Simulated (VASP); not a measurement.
Set up this calculation in VASP 6.6.1, as the native input.

```
Task                   : relaxation of cell and atoms
Functional             : PBE
Potentials or basis    : VASP PAW PBE potentials, release 64 (Be)
Cutoff                 : 600 eV
k mesh                 : 30 × 30 × 16
Occupations            : fermi-dirac, width 0.15 eV
Spin                   : no spin polarisation
Dipole correction      : no
Further INCAR settings : ALGO = Fast; EDIFF = 1e-07; IBRION = 2; EDIFFG = -0.001; NSW = 80; ISIF = 3
```

The structure of Be lies in POSCAR:

```
Be
1.0
    2.2642877637      0.0000000000      0.0000000000
   -1.1321438818      1.9609307249      0.0000000000
    0.0000000000      0.0000000000      3.5612644735
Be
2
Direct
    0.3333333333      0.6666666667      0.7500000000
    0.6666666667      0.3333333333      0.2500000000
```

These files were run (other wordings do the same):

INCAR

```
PREC = Accurate
ENCUT = 600
EDIFF = 1E-7
ISMEAR = -1
SIGMA = 0.15
LREAL = False
LASPH = True
NELM = 100
ALGO = Fast
ISIF = 3
LWAVE = False
LCHARG = False
GGA = PE
IBRION = 2
NSW = 80
EDIFFG = -0.001
```

KPOINTS

```
regular mesh
0
Gamma
  30 30 16
```

Potentials or basis: VASP PAW PBE potentials, release 64 (Be).

Command:

```bash
$ cat potpaw_PBE.64/Be/POTCAR > POTCAR
$ mpirun -np 1 vasp_std > vasp.out
```

It gave:

The relaxed volume is 7.92 Å³/atom, the relaxed cell is a = 2.265 Å, b = 2.265 Å, c = 3.565 Å, α = 90.00°, β = 90.00°, γ = 120.00° and the space group after relaxing (to 0.1 Å) is P6_3/mmc (No. 194). The energy gained by relaxing is 0.0 meV/atom, the ionic steps are 3 and the pressure after relaxing is 0.0 GPa. The band gap on the k mesh is zero (bands 2 and 3 overlap by 2.15 eV).

It took 47 s on 1 thread of Intel(R) Xeon(R) 6975P-C (Granite Rapids) (shared host), peak memory 0.21 GiB.
